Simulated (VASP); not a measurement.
# Zn12H (a cell with a defect) in VASP: relaxation of the atoms with PBE

Aim: the relaxation of the atoms of Zn12H (a cell with a defect) with PBE.

All numbers are computed with VASP 6.6.1; they aren't measurements. Logs are shortened: lines on timing, memory, paths and dates and some standing lists are left out, and cuts for length are marked.

**1. The cell of the first run**

The cell holds a defect, 13 atoms: a = 5.320 Å, b = 7.980 Å, c = 4.937 Å, α = 90.00°, β = 90.00°, γ = 120.00°.

**2. Relaxation of the atoms, PBE**

File INCAR:

```
PREC = Accurate
ENCUT = 520
EDIFF = 1E-6
ISMEAR = -1
SIGMA = 0.05
LREAL = F
LASPH = T
NELM = 60
ALGO = Normal
ISIF = 2
LWAVE = F
LCHARG = F
GGA = PE
IBRION = 2
NSW = 45
EDIFFG = -0.08
LUSENCCL = F
```

File KPOINTS:

```
regular mesh
0
Gamma
  3 2 3
```

File POSCAR:

```
Zn12H
1.0
    5.3200000000      0.0000000000      0.0000000000
   -3.9900000000      6.9108830000      0.0000000000
    0.0000000000      0.0000000000      4.9369600000
Zn H
12 1
Direct
    0.0000000000      0.0000000000      0.0000000000
    0.1666667000      0.2222222000      0.5000000000
    0.0000000000      0.3333333000      0.0000000000
    0.1666667000      0.5555556000      0.5000000000
    0.0000000000      0.6666667000      0.0000000000
    0.1666667000      0.8888889000      0.5000000000
    0.5000000000      0.0000000000      0.0000000000
    0.6666667000      0.2222222000      0.5000000000
    0.5000000000      0.3333333000      0.0000000000
    0.6666667000      0.5555556000      0.5000000000
    0.5000000000      0.6666667000      0.0000000000
    0.6666667000      0.8888889000      0.5000000000
    0.8416425000      0.7834832000      0.2530384000
```

Potentials or basis: VASP PAW PBE potentials, release 64 (Zn, H).

Started as:

```console
cat potpaw_PBE.64/Zn/POTCAR potpaw_PBE.64/H/POTCAR > POTCAR
mpirun -np 1 vasp_std > vasp.out
```

OUTCAR:

```text
PREC = Accurate
   ENCUT = 520
   EDIFF = 1E-6
   ISMEAR = -1
   LREAL = F
   LASPH = T
   NELM = 60
   ISIF = 2
   GGA = PE
   IBRION = 2
   NSW = 45
   EDIFFG = -0.08

 ion  position               nearest neighbor table
   1  0.000  0.000  0.000-  13 1.95   5 2.66   3 2.66   9 2.66  11 2.66   7 2.66   7 2.66  12 2.91
                            12 2.91   2 2.91   2 2.91   6 2.91   6 2.91
   2  0.167  0.222  0.500-   6 2.66  12 2.66   8 2.66   8 2.66  10 2.66   4 2.66   9 2.91   9 2.91
                             1 2.91   1 2.91   3 2.91   3 2.91
   3  0.000  0.333  0.000-   1 2.66   7 2.66   9 2.66   9 2.66  11 2.66   5 2.66   8 2.91   8 2.91
                             2 2.91   2 2.91   4 2.91   4 2.91
   4  0.167  0.556  0.500-   6 2.66  12 2.66  10 2.66  10 2.66   8 2.66   2 2.66  11 2.91  11 2.91
                             5 2.91   5 2.91   3 2.91   3 2.91
   5  0.000  0.667  0.000-   1 2.66   7 2.66  11 2.66  11 2.66   9 2.66   3 2.66  10 2.91  10 2.91
                             6 2.91   6 2.91   4 2.91   4 2.91
   6  0.167  0.889  0.500-  13 1.93   4 2.66   2 2.66   8 2.66  10 2.66  12 2.66  12 2.66   7 2.91
                             7 2.91   5 2.91   5 2.91   1 2.91   1 2.91
   7  0.500  0.000  0.000-   9 2.66  11 2.66   3 2.66   5 2.66   1 2.66   1 2.66   6 2.91   6 2.91
                             8 2.91   8 2.91  12 2.91  12 2.91
   8  0.667  0.222  0.500-  12 2.66   6 2.66   2 2.66   2 2.66   4 2.66  10 2.66   3 2.91   3 2.91
                             7 2.91   7 2.91   9 2.91   9 2.91
   9  0.500  0.333  0.000-   7 2.66   1 2.66   3 2.66   3 2.66   5 2.66  11 2.66   2 2.91   2 2.91
                             8 2.91   8 2.91  10 2.91  10 2.91
  10  0.667  0.556  0.500-  12 2.66   6 2.66   4 2.66   4 2.66   2 2.66   8 2.66   5 2.91   5 2.91
                            11 2.91  11 2.91   9 2.91   9 2.91
  11  0.500  0.667  0.000-   7 2.66   1 2.66   5 2.66   5 2.66   3 2.66   9 2.66   4 2.91   4 2.91
                            12 2.91  12 2.91  10 2.91  10 2.91
  12  0.667  0.889  0.500-  13 1.96  10 2.66   8 2.66   2 2.66   4 2.66   6 2.66   6 2.66   1 2.91
                             1 2.91  11 2.91  11 2.91   7 2.91   7 2.91
  13  0.842  0.783  0.253-   6 1.93   1 1.95  12 1.96

  LATTYP: Found a simple monoclinic cell.
 ALAT       =     5.3200000000
 B/A-ratio  =     0.9280000000
 C/A-ratio  =     1.3228757068
 COS(beta)  =    -0.1889822292

  Lattice vectors:

 A1 = (   5.3200000000,   0.0000000000,   0.0000000000)
 A2 = (   0.0000000000,   0.0000000000,   4.9369600000)
 A3 = (  -1.3300000000,  -6.9108830000,   0.0000000000)

Analysis of symmetry for initial positions (statically):
=====================================================================
 Subroutine PRICEL returns:
 Original cell was already a primitive cell.

 Routine SETGRP: Setting up the symmetry group for a
 simple monoclinic supercell.

 Subroutine GETGRP returns: Found  1 space group operations
 (whereof  1 operations were pure point group operations)
 out of a pool of  4 trial point group operations.

The static configuration has the point symmetry C_1 .

Analysis of symmetry for dynamics (positions and initial velocities):
=====================================================================
 Subroutine PRICEL returns:
 Original cell was already a primitive cell.

 Routine SETGRP: Setting up the symmetry group for a
 simple monoclinic supercell.

 Subroutine GETGRP returns: Found  1 space group operations
 (whereof  1 operations were pure point group operations)
 out of a pool of  4 trial point group operations.

The dynamic configuration has the point symmetry C_1 .

 Subroutine INISYM returns: Found  1 space group operations
 (whereof  1 operations are pure point group operations),
 and found     1 'primitive' translations

----------------------------------------------------------------------------------------

                                     Primitive cell

  volume of cell :     181.5118

  direct lattice vectors                    reciprocal lattice vectors
     5.320000000  0.000000000  0.000000000     0.187969925  0.108524482 -0.000000000
    -3.990000000  6.910883000  0.000000000     0.000000000  0.144699310  0.000000000
     0.000000000  0.000000000  4.936960000     0.000000000 -0.000000000  0.202553798

  length of vectors
     5.320000000  7.980000241  4.936960000     0.217048971  0.144699310  0.202553798

  position of ions in fractional coordinates (direct lattice)
     0.000000000  0.000000000  0.000000000
     0.166666700  0.222222200  0.500000000
     0.000000000  0.333333300  0.000000000
[... 62 lines left out ...]
|                                                                             |
|     Results are often still useful ...                                      |
|                                                                             |
 -----------------------------------------------------------------------------

 Subroutine IBZKPT returns following result:
 ===========================================

 Found     10 irreducible k-points:

 Following reciprocal coordinates:
            Coordinates               Weight
  0.000000  0.000000  0.000000      1.000000
  0.333333  0.000000  0.000000      2.000000
  0.000000  0.500000  0.000000      1.000000
  0.333333  0.500000  0.000000      2.000000
  0.000000  0.000000  0.333333      2.000000
  0.333333  0.000000  0.333333      2.000000
 -0.333333  0.000000  0.333333      2.000000
  0.000000  0.500000  0.333333      2.000000
  0.333333  0.500000  0.333333      2.000000
 -0.333333  0.500000  0.333333      2.000000
   k-points           NKPTS =     10   k-points in BZ     NKDIM =     10   number of bands    NBANDS=     87
   number of dos      NEDOS =    301   number of ions     NIONS =     13
   total plane-waves  NPLWV =  96000
   dimension x,y,z NGX =    40 NGY =   60 NGZ =   40
   dimension x,y,z NGXF=    80 NGYF=  120 NGZF=   80
   ions per type =              12   1
   NGX,Y,Z   is equivalent  to a cutoff of  12.50, 12.50, 13.47 a.u.
   NGXF,Y,Z  is equivalent  to a cutoff of  25.00, 25.00, 26.94 a.u.
 SYSTEM =  unknown system
   PREC   = accura    normal or accurate (medium, high low for compatibility)
   ISTART =      0    job   : 0-new  1-cont  2-samecut
   ICHARG =      2    charge: 1-file 2-atom 10-const
   ISPIN  =      1    spin polarized calculation?
   LNONCOLLINEAR =      F non collinear calculations
   LSORBIT =      F    spin-orbit coupling
   LASPH  =      T    aspherical Exc in radial PAW
   ENCUT  =  520.0 eV  38.22 Ry    6.18 a.u.   9.89 14.84  9.18*2*pi/ulx,y,z
   NELM   =     60;   NELMIN=  2; NELMDL= -5     # of ELM steps
   EDIFF  = 0.1E-05   stopping-criterion for ELM
   LREAL  =      F    real-space projection
   EDIFFG = -.8E-01   stopping-criterion for IOM
   NSW    =     45    number of steps for IOM
   IBRION =      2    ionic relax: 0-MD 1-quasi-New 2-CG
   NFREE  =      1    steps in history (QN), initial steepest desc. (CG)
   ISIF   =      2    stress and relaxation
   ISYM   =      2    0-nonsym 1-usesym 2-fastsym
   POTIM  = 0.5000    time-step for ionic-motion
   TEBEG  =    0.0;   TEEND  =   0.0 temperature during run
   PSTRESS=    0.0 pullay stress
   NELECT =     145.0000    total number of electrons
   NUPDOWN=      -1.0000    fix difference up-down
   EMIN   =  10.00;   EMAX   =-10.00  energy-range for DOS
   EFERMI =   0.00;   METHOD = LEGACY
   ISMEAR =    -1;   SIGMA  =   0.05  broadening in eV -4-tet -1-fermi 0-gaus
   EFERMI_NEDOS =   21; number of points for ismear=-14 and -15
   IALGO  =     38    algorithm
   IMIX   =      4    mixing-type and parameters
     AMIX     =   0.40;   BMIX     =  1.00
     AMIX_MAG =   1.60;   BMIX_MAG =  1.00
  volume/ion in A,a.u.               =      13.96        94.22
  Fermi-wavevector in a.u.,A,eV,Ry     =   1.519017  2.870525 31.394246  2.307412
  Thomas-Fermi vector in A             =   2.628059
   LORBIT       =      0    0 simple, 1 ext, 2 COOP (PROOUT), +10 PAW based schemes
   GGA     = PE    functional components
   LHFCALC =     F    Hartree Fock is set to
   AEXX    =    0.0000 exact exchange contribution
   IVDW    =     0    specifies the selected vdW correction
   LEPSILON=     F    determine dielectric tensor
   LRPA    =     F    only Hartree local field effects (RPA)
 conjugate gradient relaxation of ions
 non-spin polarized calculation
  energy-cutoff  :      520.00
  volume of cell :      181.51
 maximum number of plane-waves:      4924
   NGX = 19   NGY = 29   NGZ = 19

--------------------------------------- Ionic step        1  -------------------------------------------

 number of electron     145.0000013 magnetization

 Free energy of the ion-electron system (eV)
  ---------------------------------------------------
  ext. energy  EPLUGINS =         0.00000000
  ---------------------------------------------------
  free energy    TOTEN  =       -14.99753818 eV

  energy without entropy =      -14.95149105  energy(sigma->0) =      -14.97451462

------------------------ aborting loop because EDIFF is reached ----------------------------------------

  FORCE on cell =-STRESS in cart. coord.  units (eV):
  Direction    XX          YY          ZZ          XY          YZ          ZX
  --------------------------------------------------------------------------------------
  -------------------------------------------------------------------------------------
  Total        2.7761446      2.0311850      6.5153799      0.5206620     -0.0502842      0.0570808
  in kB       24.5046151     17.9289677     57.5102880      4.5958059     -0.4438512      0.5038437
  external PRESSURE =      33.3146236 kB  Pullay stress =       0.0000000 kB
[... 269 lines left out ...]
--------------------------------------- Ionic step        7  -------------------------------------------

 number of electron     145.0000007 magnetization

 Free energy of the ion-electron system (eV)
  ---------------------------------------------------
  ext. energy  EPLUGINS =         0.00000000
  ---------------------------------------------------
  free energy    TOTEN  =       -15.18161354 eV

  energy without entropy =      -15.14830560  energy(sigma->0) =      -15.16495957

 E-fermi :   3.5591     XC(G=0): -11.6495

 val. band max:        3.4929149746   @ k =   0.3333   0.5000   0.0000
 cond. band min:       3.6251957400   @ k =   0.0000   0.5000   0.0000
 fundamental gap:      0.1322807654
 Fermi energy:         3.5590801302

 k-point     1 :       0.0000    0.0000    0.0000
  band No.  band energies     occupation
      1      -7.5589      2.00000
      2      -5.5159      2.00000
      3      -5.4017      2.00000
      4      -5.2073      2.00000
      5      -5.1772      2.00000
      6      -5.1287      2.00000
[... 859 lines left out ...]
     83       9.4290      0.00000
     84       9.5006      0.00000
 [bands above 84 left out]

------------------------ aborting loop because EDIFF is reached ----------------------------------------

  FORCE on cell =-STRESS in cart. coord.  units (eV):
  Direction    XX          YY          ZZ          XY          YZ          ZX
  --------------------------------------------------------------------------------------
  -------------------------------------------------------------------------------------
  Total        2.3515449      1.5125882      6.9628588      0.5181673      0.2589974      0.3049317
  in kB       20.7567367     13.3513912     61.4601176      4.5737858      2.2861311      2.6915870
  external PRESSURE =      31.8560818 kB  Pullay stress =       0.0000000 kB
[... 28 lines left out ...]
  FREE ENERGIE OF THE ION-ELECTRON SYSTEM (eV)
  ---------------------------------------------------
  free  energy   TOTEN  =       -15.1816135424 eV

  energy  without entropy=      -15.1483055978  energy(sigma->0) =      -15.16495957

 reached required accuracy - stopping structural energy minimisation
```

It took 9.5 min on 1 × NVIDIA H100 80GB with 1 thread of AMD EPYC 7R13 (Zen 3), shared host; peak memory 1.4 GiB.

What came out:

* Free energy: -15.1816 eV
* Energy gained by relaxing: 14.2 meV/atom
* Ionic steps: 7
* Pressure after relaxing: 3.2 GPa
* Largest force after relaxing: 0.079 eV/Å
* Band gap on the k mesh: zero (an odd number of electrons rules out a gap without spin polarisation)

Forces on the atoms (eV/Å):
```
Zn  -0.043  0.003 -0.010
Zn  -0.052 -0.027  0.007
Zn  -0.038 -0.012  0.005
Zn  -0.057 -0.003 -0.054
Zn   0.030 -0.043  0.011
Zn   0.023 -0.008 -0.035
Zn   0.055 -0.002  0.041
Zn   0.040 -0.013  0.002
Zn   0.037  0.016  0.011
Zn   0.041 -0.003  0.017
Zn  -0.033 -0.004  0.014
Zn  -0.036  0.028 -0.015
H    0.032  0.070  0.006
```

Stress tensor (GPa, compression positive):
```
2.08 0.46 0.27
0.46 1.34 0.23
0.27 0.23 6.15
```

Step by step:
| step | energy change (eV) | largest force (eV/Å) | pressure (GPa) |
| --- | --- | --- | --- |
| 1 | 0.0000 | 0.6085 | 3.33 |
| 2 | -0.0736 | 0.3631 | 3.15 |
| 3 | -0.1152 | 0.2207 | 3.10 |
| 4 | -0.1323 | 0.1571 | 3.12 |
| 5 | -0.1581 | 0.1898 | 3.15 |
| 6 | -0.1756 | 0.1217 | 3.16 |
| 7 | -0.1841 | 0.0786 | 3.19 |

Final structure:
```cif
data_structure
_symmetry_space_group_name_H-M 'P 1'
_symmetry_Int_Tables_number 1
_cell_length_a 5.3200
_cell_length_b 7.9800
_cell_length_c 4.9370
_cell_angle_alpha 90.000
_cell_angle_beta 90.000
_cell_angle_gamma 120.000
_cell_volume 181.51
loop_
_atom_site_label
_atom_site_type_symbol
_atom_site_fract_x
_atom_site_fract_y
_atom_site_fract_z
_atom_site_occupancy
Zn1 Zn 0.00467 0.00500 0.97845 1
Zn2 Zn 0.16448 0.22184 0.48659 1
Zn3 Zn 0.99848 0.33224 0.01004 1
Zn4 Zn 0.16642 0.55447 0.48426 1
Zn5 Zn 0.00401 0.66493 0.97257 1
Zn6 Zn 0.17389 0.89283 0.52642 1
Zn7 Zn 0.50180 0.00175 0.01518 1
Zn8 Zn 0.66609 0.22171 0.48948 1
Zn9 Zn 0.50161 0.33429 0.01592 1
Zn10 Zn 0.66147 0.54944 0.51870 1
Zn11 Zn 0.49023 0.66097 0.97520 1
Zn12 Zn 0.66121 0.88979 0.52675 1
H1 H 0.84729 0.78756 0.25350 1
```

Caveat: the k points lie up to 0.45 Å⁻¹ apart, too coarse for converged energies and pressures of a metal; the relaxation stopped at a loose force limit of 0.08 eV/Å, so its end isn't a converged minimum.

The gap in the log of VASP goes by the Fermi energy; the results here count the filled bands.